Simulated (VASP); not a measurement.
Cu: relaxation of the atoms with LDA

Cu, a slab with vacuum:

```
CELL_PARAMETERS angstrom
4.97515 0.00000 0.00000
0.00000 4.97515 0.00000
0.00000 0.00000 18.91789
ATOMIC_POSITIONS crystal
Cu 0.25000 0.25000 0.21144
Cu 0.25000 0.75000 0.21144
Cu 0.75000 0.25000 0.21144
Cu 0.75000 0.75000 0.21144
Cu 0.00000 0.00000 0.30178
Cu 0.00000 0.50000 0.30178
Cu 0.50000 0.00000 0.30178
Cu 0.50000 0.50000 0.30178
Cu 0.25000 0.25000 0.39211
Cu 0.25000 0.75000 0.39211
Cu 0.75000 0.25000 0.39211
Cu 0.75000 0.75000 0.39211
Cu 0.25000 0.41667 0.49976
```

```yaml
Program: VASP 6.6.1
Task: relaxation of the atoms
Functional: LDA
Potentials_or_basis: VASP PAW LDA potentials, release 64 (Cu)
Cutoff: 520 eV
k_mesh: 6 × 6 × 1
Occupations: gaussian, width 0.1 eV
Spin: no spin polarisation
Dipole_correction: yes
Atoms_held_fixed_from_0: "[0, 1, 2, 3, 4, 5, 6, 7, 8, 9, 10, 11]"
Further_INCAR_settings: ALGO = Normal; EDIFF = 1e-06; IBRION = 2; EDIFFG = -0.025; NSW = 36
Atoms_held_along_some_axes_from_0: atom 12 along a and b
```

```yaml
Energy_gained_by_relaxing: 0.9 meV/atom
Ionic_steps: 3
Band_gap_on_the_k_mesh: zero (an odd number of electrons rules out a gap without spin polarisation)
```

Step by step:
```tsv
step	energy change (eV)	largest force on free atoms (eV/Å)	pressure (GPa)
1	0.0000	0.4459	-1.31
2	-0.0077	0.2670	-1.27
3	-0.0117	0.0075	-1.20
```

Final structure:
```cif
data_structure
_symmetry_space_group_name_H-M 'P 1'
_symmetry_Int_Tables_number 1
_cell_length_a 4.9752
_cell_length_b 4.9752
_cell_length_c 18.9179
_cell_angle_alpha 90.000
_cell_angle_beta 90.000
_cell_angle_gamma 90.000
_cell_volume 468.26
loop_
_atom_site_label
_atom_site_type_symbol
_atom_site_fract_x
_atom_site_fract_y
_atom_site_fract_z
_atom_site_occupancy
Cu1 Cu 0.25000 0.25000 0.21144 1
Cu2 Cu 0.25000 0.75000 0.21144 1
Cu3 Cu 0.75000 0.25000 0.21144 1
Cu4 Cu 0.75000 0.75000 0.21144 1
Cu5 Cu 0.00000 0.00000 0.30178 1
Cu6 Cu 0.00000 0.50000 0.30178 1
Cu7 Cu 0.50000 0.00000 0.30178 1
Cu8 Cu 0.50000 0.50000 0.30178 1
Cu9 Cu 0.25000 0.25000 0.39211 1
Cu10 Cu 0.25000 0.75000 0.39211 1
Cu11 Cu 0.75000 0.25000 0.39211 1
Cu12 Cu 0.75000 0.75000 0.39211 1
Cu13 Cu 0.25000 0.41667 0.49704 1
```

Levels at points of the mesh, in eV from the Fermi level:
```tsv
k point	band 69	band 70	band 71	band 72	band 73	band 74
(0.00, 0.00, 0.00)	-0.23	-0.22	-0.18	-0.17	-0.10	-0.08
(0.50, 0.00, 0.00)	-1.25	-0.46	0.39	0.98	1.00	1.05
(0.00, 0.50, 0.00)	-1.29	-0.40	0.38	0.99	1.00	1.03
(0.50, 0.50, 0.00)	-1.34	-1.00	-0.67	-0.60	-0.59	0.70
```

It took 2.5 min on 1 × NVIDIA H100 80GB with 1 thread of Intel Xeon 8481C, on a shared host, peak memory 1.5 GiB.
